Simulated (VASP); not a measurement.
A run of VASP 6.6.1:

File INCAR:

```
SYSTEM = TiO2
PREC = Accurate ; ENCUT = 520
EDIFF = 1E-6 ; ISMEAR = -1
SIGMA = 0.05 ; LREAL = .False.
LASPH = .True. ; NELM = 150
ALGO = Normal ; ISIF = 2
LWAVE = .False. ; LCHARG = .True.
LMAXMIX = 4 ; LDAU = .True.
LDAUTYPE = 2 ; LDAUL = 2 -1
LDAUU = 3 0 ; LDAUJ = 0 0
LDAUPRINT = 1 ; LVHAR = .True.
NBANDS = 60 ; KPAR = 2
```

Contents of KPOINTS:

```
Automatic mesh
0
Gamma
  8 8 8
  0 0 0
```

The input POSCAR:

```
TiO2
1.0
   -4.3507577183      4.3507577183      1.8875555959
    4.3507577183     -4.3507577183      1.8875555959
    4.3507577183      4.3507577183     -1.8875555959
Ti O
4 8
Direct
    0.2922817050      0.9971447550      0.2894264600
    0.0028552450      0.2922817050      0.2951369500
    0.9971447550      0.7077182950      0.7048630500
    0.7077182950      0.0028552450      0.7105735400
    0.4988638250      0.8492152850      0.3480791100
    0.1616620200      0.1596026000      0.3212646200
    0.1507847150      0.4988638250      0.6496485400
    0.1596026000      0.8383379800      0.9979405800
    0.8403974000      0.1616620200      0.0020594200
    0.8492152850      0.5011361750      0.3503514600
    0.8383379800      0.8403974000      0.6787353800
    0.5011361750      0.1507847150      0.6519208900
```

Potentials or basis: VASP PAW LDA potentials, release 64 (Ti_sv, O).

The run is started by

```bash
$ cat potpaw_LDA.64/Ti_sv/POTCAR potpaw_LDA.64/O/POTCAR > POTCAR
$ mpirun -np 2 vasp_std > vasp.out
```

Hardware: 2 MPI ranks on Intel(R) Xeon(R) 6975P-C (Granite Rapids) (shared host).

Estimate the wall time of this run.

Wall time 8.4 min on 2 MPI ranks on Intel(R) Xeon(R) 6975P-C (Granite Rapids), on a shared host, peak memory 0.56 GiB a rank. Counts: scf iterations 18, k points 78.
